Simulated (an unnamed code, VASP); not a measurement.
**ZrGe2Pd3 in VASP and in the unnamed code**

Contents of INCAR:

```
SYSTEM = ZrGe2Pd3
ALGO = Normal ; EDIFF = 1E-6
EDIFFG = -0.08 ; ENCUT = 600
GGA = PE ; IBRION = 2
ISIF = 3 ; ISMEAR = 0
LASPH = .TRUE. ; LCHARG = .FALSE.
LREAL = .FALSE. ; LWAVE = .FALSE.
NELM = 80 ; NSW = 36
PREC = Accurate ; SIGMA = 0.2
```

KPOINTS

```
k-points
0
G
  5 5 2
  0 0 0
```

File POSCAR:

```
ZrGe2Pd3
1.0
    3.1700000000      0.0000000000      0.0000000000
    0.0000000000      3.1700000000      0.0000000000
    0.0000000000      0.0000000000      9.5000000000
Zr Ge Pd
1 2 3
Direct
    0.0000000000      0.0000000000      0.0000000000
    0.0000000000      0.0000000000      0.3400000000
    0.0000000000      0.0000000000      0.6600000000
    0.5000000000      0.5000000000      0.5000000000
    0.5000000000      0.5000000000      0.8300000000
    0.5000000000      0.5000000000      0.1700000000
```

Input for the unnamed code:

```yaml
crystal:
  lattice:
    - [3.17, 0.0, 0.0]
    - [0.0, 3.17, 0.0]
    - [0.0, 0.0, 9.5]
  atoms:
    - { symbol: Zr, position: [0.0, 0.0, 0.0] }
    - { symbol: Ge, position: [0.0, 0.0, 0.34] }
    - { symbol: Ge, position: [0.0, 0.0, 0.66] }
    - { symbol: Pd, position: [0.5, 0.5, 0.5] }
    - { symbol: Pd, position: [0.5, 0.5, 0.83] }
    - { symbol: Pd, position: [0.5, 0.5, 0.17] }
basis:
  ecutwfc: 420
kpoints:
  mp_grid: { grid: [5, 5, 2] }
hamiltonian:
  xc: pbe
scf:
  occupations: { method: gaussian, width: 0.2 }
  lower_state_search: "off"
output:
  forces: true
  stress: true
  eigenvalues: true
relax:
  adjacent_minimum: "off"
  f_tol: 0.08
  max_steps: 16
  cell: { stress_tol: 0.8 }
```

Alike in both runs: task relaxation of cell and atoms; functional PBE; k mesh 5 × 5 × 2; occupations gaussian, width 0.2 eV; no spin polarisation.

|  | VASP | unnamed code |
| --- | --- | --- |
| version | VASP 6.6.1 | unnamed code |
| potentials or method | VASP PAW PBE potentials, release 64 (Zr_sv, Ge_d, Pd) | scalar-relativistic, plane waves, PAW |
| plane-wave cutoff (eV) | 600 | 420 |
| valence electrons in the cell | 70 | 94 |

VASP gave:

- gap on the k mesh at the Fermi level, each at its own relaxed structure (eV): none
- relaxed volume (Å³/atom): 16.78
- relaxed length of the cell vector where the two differ most in proportion (Å): 3.128

**Question.** Which values does the unnamed code return?

**Answer.** gap on the k mesh at the Fermi level, each at its own relaxed structure (eV): none; relaxed volume (Å³/atom): 16.71; relaxed length of the cell vector where the two differ most in proportion (Å): 3.116.

A gap of «none» marks a metal or a gap that the smearing closes. VASP's potentials hold 70 valence electrons a cell and the unnamed code's 94, so a difference there can come from the potentials and not from the codes.

The k mesh is coarse, so the values compare programs but aren't converged.

Time and hardware:

- unnamed code: 46 s of wall time on 1 thread of an Intel Xeon at 2.7 GHz, started by `dft run input.yaml --threads 1 --pin off --max-ram 2560MiB --backend cpu --events-out ev --progress --plain --runs-dir out`.

Each time is that of a single run on a shared host, so it is rough. The unnamed code's time covers its whole relaxation, of 7 steps. The unnamed code was a development build. These times show the scale of the cost.
